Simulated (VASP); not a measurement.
Write the native input for VASP 6.6.1 that does the following.

```yaml
Task: single point
Functional: PBE
Dispersion: D3(BJ)
Potentials_or_basis: VASP PAW PBE potentials, release 64 (S, Zr_sv)
Cutoff: 400 eV
k_mesh: 9 × 9 × 1
Occupations: gaussian, width 0.05 eV
Spin: no spin polarisation
Dipole_correction: yes
Further_INCAR_settings: ALGO = Normal; EDIFF = 1e-06; NBANDS = 33; NELMDL = -8
```

The structure of ZrS2 lies in POSCAR:

```
ZrS2
1.0
    3.6488385572      0.0000000000      0.0000000000
   -1.8244192786      3.1599868848      0.0000000000
    0.0000000000      0.0000000000     23.3343004398
S Zr
4 2
Direct
    0.6666666667      0.3333333333      0.1928491498
    0.3333333333      0.6666666667      0.3178646919
    1.0000000000      0.0000000000      0.4781437630
    0.6666666667      0.3333333333      0.6031593052
    0.0000000000      0.0000000000      0.2553569208
    0.3333333333     -0.3333333333      0.5406515341
```

This cell differs from its parent crystal: layers slid over each other.

One way to write it, as run:

INCAR

```
PREC     = Accurate       # precision mode
ENCUT    = 400            # plane-wave cutoff, eV
EDIFF    = 1E-6           # SCF threshold, eV
ISMEAR   = 0              # smearing method
SIGMA    = 0.05           # smearing width, eV
LREAL    = False          # projectors in reciprocal space
LASPH    = True           # aspherical terms in the spheres
NELM     = 120            # most SCF steps
ALGO     = Normal         # electronic algorithm
ISIF     = 2              # what is computed and relaxed
LWAVE    = False          # write WAVECAR
LCHARG   = False          # write CHGCAR
LDIPOL   = True         
IDIPOL   = 3            
DIPOL    = 0.5 0.5 0.398
GGA      = PE             # functional
IVDW     = 12             # dispersion correction
NBANDS   = 33             # bands
GGA_COMPAT= False        
NELMDL   = -8
```

KPOINTS

```
Automatic mesh
0
Gamma
  9 9 1
```

Potentials or basis: VASP PAW PBE potentials, release 64 (S, Zr_sv).

Run with:

```bash
$ cat potpaw_PBE.64/S/POTCAR potpaw_PBE.64/Zr_sv/POTCAR > POTCAR
$ mpirun -np 1 vasp_std > vasp.out
```

It gave:

```json
{
  "Largest force": "0.072 eV/Å",
  "Band gap on the k mesh": "1.07 eV (least direct gap 1.68 eV)",
  "Dispersion energy per atom": "-0.275 eV"
}
```

Caveat: the cell differs from its parent crystal (layers slid over each other).

It took 3.1 min on 1 thread of Intel Xeon 8481C, with other jobs on the host, peak memory 0.32 GiB.
